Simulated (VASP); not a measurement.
# BaTiO3 (P1) in VASP: notebook, part 2 of 2

VASP 6.6.1. The steps go on from the part before.

## (3) Single point, PBE (the part above a cut slid along it)

INCAR

```
ALGO     = Normal         # electronic algorithm
EDIFF    = 1E-6           # SCF threshold, eV
ENCUT    = 520            # plane-wave cutoff, eV
GGA      = PE             # functional
ISIF     = 2              # what is computed and relaxed
ISMEAR   = 0              # smearing method
LASPH    = True           # aspherical terms in the spheres
LCHARG   = True           # write CHGCAR
LELF     = True           # ELF
LREAL    = Auto         
LVHAR    = True         
LWAVE    = False          # write WAVECAR
NBANDS   = 73             # bands
NELM     = 80             # most SCF steps
PREC     = Accurate       # precision mode
SIGMA    = 0.05           # smearing width, eV
```

KPOINTS

```
k-points
0
Gamma
  6 6 2
```

POSCAR

```
BaTiO3
1.0
    2.8630706609     -1.6529946168     -2.3563003513
    0.0000000000      3.3059892335     -2.3563003513
    9.4481331809      4.4630854653      6.3620109486
Ba Ti O
3 3 9
Direct
    0.7694000317      0.9950454834      0.7521515055
    0.9694000317      0.9950454834      0.0854848389
    0.8694000317      0.9950454834      0.4188181722
    0.2037437323      0.4808124839      0.9235625054
    0.4037437323      0.4808124839      0.2568958387
    0.3037437323      0.4808124839      0.5902291720
    0.2376167661      0.0222297307      0.9132979497
    0.4376167661      0.0222297307      0.2466312830
    0.3376167661      0.0222297307      0.5799646163
   -0.2517596542      0.5116061510      0.9132979497
   -0.0517596542      0.5116061510      0.2466312830
   -0.1517596542      0.5116061510      0.5799646163
    0.4886791241      0.5116061510      0.0764234231
    0.3886791241      0.5116061510      0.4097567564
    0.2886791241      0.5116061510      0.7430900898
```

Potentials or basis: VASP PAW PBE potentials, release 64 (Ba_sv, Ti_sv, O).

The run is started by

```sh
$ cat potpaw_PBE.64/Ba_sv/POTCAR potpaw_PBE.64/Ti_sv/POTCAR potpaw_PBE.64/O/POTCAR > POTCAR
$ mpirun -np 1 vasp_std > vasp.out
```

It took 31 min on 1 thread of Intel Xeon 6975P-C (Granite Rapids), shared host; peak memory 0.51 GiB.

Results (log left out):

| Item | Value |
| --- | --- |
| Free energy | -116.1950 eV |
| Pressure | 3.6 GPa |
| Largest force | 5.500 eV/Å |
| Band gap on the k mesh | 0.73 eV (least direct gap 0.85 eV) |

Forces on the atoms (eV/Å):
```
Ba  -0.085 -0.041 -0.097
Ba   1.929  2.752  4.353
Ba  -0.240 -0.135 -0.224
Ti  -0.551 -1.754 -2.692
Ti  -0.824 -0.513 -0.698
Ti  -0.665 -0.387 -0.535
O   -1.070 -1.128 -2.157
O    0.109  0.149  0.270
O    0.183  0.114  0.164
O    0.941 -1.668 -2.297
O   -0.124  0.105  0.233
O    0.162  0.084  0.148
O   -1.224  1.592  2.417
O    0.630  0.400  0.502
O    0.831  0.429  0.612
```

Stress tensor (GPa, compression positive):
```
-5.44  3.31  5.01
 3.31  6.01  4.62
 5.01  4.62 10.27
```

Levels at points of the mesh, in eV from the valence-band top:
```csv
k point,band 56,band 57,band 58,band 59,band 60,band 61,band 62,band 63,band 64,band 65
"(0.00, 0.00, 0.00)",-1.57,-1.46,-1.20,-0.77,-0.13,0.73,1.34,1.48,1.70,2.02
"(0.50, 0.00, 0.00)",-1.53,-1.44,-1.18,-0.92,0.00,0.97,1.95,2.30,2.38,2.70
"(0.00, 0.50, 0.00)",-1.61,-1.49,-1.26,-0.63,-0.38,1.67,1.82,2.08,2.50,2.53
"(0.50, 0.50, 0.00)",-1.01,-1.00,-0.53,-0.52,-0.07,1.92,2.21,2.79,2.91,3.06
"(0.00, 0.00, 0.50)",-1.58,-1.45,-1.16,-0.76,-0.13,0.75,1.28,1.51,1.68,1.80
"(0.50, 0.00, 0.50)",-1.61,-1.48,-1.16,-0.96,0.00,0.96,1.93,2.22,2.39,2.74
"(0.00, 0.50, 0.50)",-1.51,-1.44,-1.41,-0.63,-0.35,1.58,1.81,1.97,2.51,2.75
"(0.50, 0.50, 0.50)",-1.02,-1.00,-0.53,-0.49,-0.04,1.92,2.22,2.76,2.88,3.07
```

Caveat: the cell differs from its parent crystal (the part above a cut slid along it); the stress differs along the axes, from -5 to 10 GPa; spin-orbit coupling is left out, which moves the levels of the heavy elements; forces of over 1 eV/Å act on the atoms, so gaps and moduli don't describe the material at rest. A k mesh can miss the band edges.

## (4) Single point, PBE (the part above a cut slid along it)

INCAR

```
PREC = Accurate ; ENCUT = 520
EDIFF = 1E-7 ; ISMEAR = 0
SIGMA = 0.05 ; LREAL = Auto
LASPH = T ; NELM = 100
ALGO = Normal ; ISIF = 2
LWAVE = F ; LCHARG = F
GGA = PE ; NBANDS = 73
```

KPOINTS

```
Automatic mesh
0
Gamma
  6 6 2
```

POSCAR

```
BaTiO3
1.0
    2.8630706609     -1.6529946168     -2.3563003513
    0.0000000000      3.3059892335     -2.3563003513
   10.5933614452      3.8018876186      5.4194908081
Ba Ti O
3 3 9
Direct
    0.4685394295      0.9950454834      0.7521515055
    0.9352060962      0.9950454834      0.0854848389
    0.7018727629      0.9950454834      0.4188181722
   -0.1656812699      0.4808124839      0.9235625054
    0.3009853968      0.4808124839      0.2568958387
    0.0676520635      0.4808124839      0.5902291720
   -0.1277024138      0.0222297307      0.9132979497
    0.3389642529      0.0222297307      0.2466312830
    0.1056309196      0.0222297307      0.5799646163
   -0.6170788341      0.5116061510      0.9132979497
   -0.1504121674      0.5116061510      0.2466312830
   -0.3837455007      0.5116061510      0.5799646163
    0.4581097548      0.5116061510      0.0764234231
    0.2247764215      0.5116061510      0.4097567564
   -0.0085569118      0.5116061510      0.7430900898
```

Potentials or basis: VASP PAW PBE potentials, release 64 (Ba_sv, Ti_sv, O).

The run is started by

```sh
$ cat potpaw_PBE.64/Ba_sv/POTCAR potpaw_PBE.64/Ti_sv/POTCAR potpaw_PBE.64/O/POTCAR > POTCAR
$ mpirun -np 1 vasp_std > vasp.out
```

OUTCAR:

```text
PREC = Accurate
   ENCUT = 520
   EDIFF = 1E-7
   ISMEAR = 0
   LREAL = Auto
   LASPH = T
   NELM = 100
   ISIF = 2
   GGA = PE

 ion  position               nearest neighbor table
   1  0.469  0.995  0.752-  15 2.78   7 2.78  10 2.78  15 2.87   9 2.87  12 2.87  15 2.87  10 2.87
                             7 2.87  12 2.98   9 2.98  15 2.98   6 3.43   6 3.48   6 3.48   4 3.48
   2  0.935  0.995  0.085-   7 2.22  11 2.78   8 2.78  13 2.78   8 2.87  11 2.87  13 2.87  13 2.87
[... 2057 lines left out ...]
  volume of cell :      200.73
      direct lattice vectors                 reciprocal lattice vectors
     2.863070661 -1.652994617 -2.356300351     0.133888883 -0.124353433 -0.174473136
     0.000000000  3.305989234 -2.356300351     0.000000000  0.201654216 -0.141464705
    10.593361445  3.801887619  5.419490808     0.058212558  0.033609036  0.047154902

 POSITION                                       TOTAL-FORCE (eV/Angst)
 -----------------------------------------------------------------------------------
      9.30927      5.37471      0.62763        -0.062564     -0.086344     -0.160373
      3.58313      2.06872     -4.08497         5.878710      1.128093      2.090652
      6.44620      3.72172     -1.72867        -0.220391     -0.125685     -0.217096
     12.17234      3.72172      1.90639        -3.298446      0.638150      0.425878
      3.58313      2.06872     -0.44991        -0.584481     -0.450717     -0.665957
      6.44620      3.72172      1.90639        -0.632153     -0.362020     -0.491047
     12.17234      2.10384      2.84183        -2.937406     -0.615808     -1.305670
      3.58313      0.45085      0.48553         0.179817     -0.014324      0.092889
      6.44620      2.10384      2.84183         0.168070      0.102495      0.161137
     10.77123      4.53065      2.84183        -3.057527     -0.328153     -0.414426
      5.04508      1.22466     -1.87077         0.060645     -0.011115      0.078499
      7.90815      2.87766      0.48553         0.152047      0.083422      0.140522
      2.12118      1.22466     -1.87077         3.248693     -0.713494     -0.743114
      4.98425      2.87766      0.48553         0.566691      0.306615      0.392612
     10.71039      2.87766      0.48553         0.538296      0.448882      0.615493
 -----------------------------------------------------------------------------------
    total drift:                                0.001008      0.004626     -0.004582

  FREE ENERGIE OF THE ION-ELECTRON SYSTEM (eV)
  ---------------------------------------------------
  free  energy   TOTEN  =      -116.0176329054 eV

  energy  without entropy=     -116.0176329054  energy(sigma->0) =     -116.01763291
```

stdout:

```text
POSCAR found type information on POSCAR BaTiO
 POSCAR found :  3 types and      15 ions
 scaLAPACK will be used
 LDA part: xc-table for (Slater+PW92), standard interpolation
 POSCAR, INCAR and KPOINTS ok, starting setup
 FFT: planning ... GRIDC
 FFT: planning ... GRID_SOFT
 FFT: planning ... GRID
 WAVECAR not read
 entering main loop
```

Run time: 39 min. Hardware: 1 thread of Intel Xeon 6975P-C (Granite Rapids), shared host; peak memory 0.51 GiB.

What came out:

- Free energy: -116.0176 eV
- Pressure: 4.5 GPa
- Largest force: 6.341 eV/Å
- Band gap on the k mesh: 0.63 eV (least direct gap 0.64 eV)

Forces in eV/Å, atoms in the order of the input:
```
Ba  -0.063 -0.086 -0.160
Ba   5.879  1.128  2.091
Ba  -0.220 -0.126 -0.217
Ti  -3.298  0.638  0.426
Ti  -0.584 -0.451 -0.666
Ti  -0.632 -0.362 -0.491
O   -2.937 -0.616 -1.306
O    0.180 -0.014  0.093
O    0.168  0.102  0.161
O   -3.058 -0.328 -0.414
O    0.061 -0.011  0.078
O    0.152  0.083  0.141
O    3.249 -0.713 -0.743
O    0.567  0.307  0.393
O    0.538  0.449  0.615
```

Stress tensor (GPa, compression positive):
```
15.33  3.55  6.06
 3.55  0.06 -3.96
 6.06 -3.96 -1.90
```

Levels at points of the mesh, in eV from the valence-band top:
| k point | band 56 | band 57 | band 58 | band 59 | band 60 | band 61 | band 62 | band 63 | band 64 | band 65 |
| --- | --- | --- | --- | --- | --- | --- | --- | --- | --- | --- |
| (0.00, 0.00, 0.00) | -1.58 | -1.53 | -1.24 | -0.95 | -0.01 | 0.63 | 0.72 | 1.30 | 1.71 | 2.14 |
| (0.50, 0.00, 0.00) | -1.64 | -1.48 | -1.34 | -1.00 | 0.00 | 0.92 | 1.81 | 2.11 | 2.32 | 2.79 |
| (0.00, 0.50, 0.00) | -1.65 | -1.59 | -1.37 | -0.80 | -0.09 | 0.87 | 1.80 | 2.20 | 2.26 | 2.72 |
| (0.50, 0.50, 0.00) | -1.08 | -1.01 | -0.74 | -0.57 | -0.01 | 1.86 | 2.01 | 2.64 | 2.94 | 3.07 |
| (0.00, 0.00, 0.50) | -1.59 | -1.54 | -1.29 | -0.93 | -0.06 | 0.66 | 0.73 | 1.31 | 1.71 | 1.98 |
| (0.50, 0.00, 0.50) | -1.63 | -1.46 | -1.35 | -0.94 | -0.01 | 0.93 | 1.81 | 2.20 | 2.35 | 2.68 |
| (0.00, 0.50, 0.50) | -1.64 | -1.54 | -1.47 | -0.82 | -0.12 | 0.91 | 1.79 | 2.20 | 2.20 | 2.75 |
| (0.50, 0.50, 0.50) | -1.01 | -1.01 | -0.76 | -0.57 | -0.06 | 1.86 | 2.01 | 2.64 | 2.98 | 3.07 |

Caveat: the cell differs from its parent crystal (the part above a cut slid along it); the stress differs along the axes, from -2 to 15 GPa; spin-orbit coupling is left out, which moves the levels of the heavy elements; forces of over 1 eV/Å act on the atoms, so gaps and moduli don't describe the material at rest.

## (5) Summary

| cell | gap on the mesh (eV) | pressure (GPa) | largest force (eV/Å) |
| --- | --- | --- | --- |
| a = 4.060, b = 4.060, c = 12.184 Å, angles 90.3, 88.4, 89.7°, 15 atoms | 2.31 | 1.4 | 1.38 |
| a = 4.060, b = 4.060, c = 12.234 Å, angles 90.3, 84.6, 89.7°, 15 atoms | 0.73 | 3.6 | 5.50 |
| a = 4.060, b = 4.060, c = 12.492 Å, angles 90.2, 77.2, 89.7°, 15 atoms | 0.63 | 4.5 | 6.34 |

Alike in all rows: task single point; level PBE; potentials or basis VASP PAW PBE potentials, release 64 (Ba_sv, Ti_sv, O); no spin polarisation; k mesh 6 × 6 × 2; cutoff (eV) 520; smearing gaussian 0.05 eV.

Caveats: spin-orbit coupling is left out, which moves the levels of the heavy elements; forces of over 1 eV/Å act on the atoms, so gaps and moduli don't describe the material at rest; the stress differs along the axes, from -3 to 4 GPa (at least some runs); the stress differs along the axes, from -5 to 10 GPa (at least some runs); the stress differs along the axes, from -2 to 15 GPa (at least some runs).

Total energies depend on the potentials used, so only differences within one code and one set of settings carry meaning.
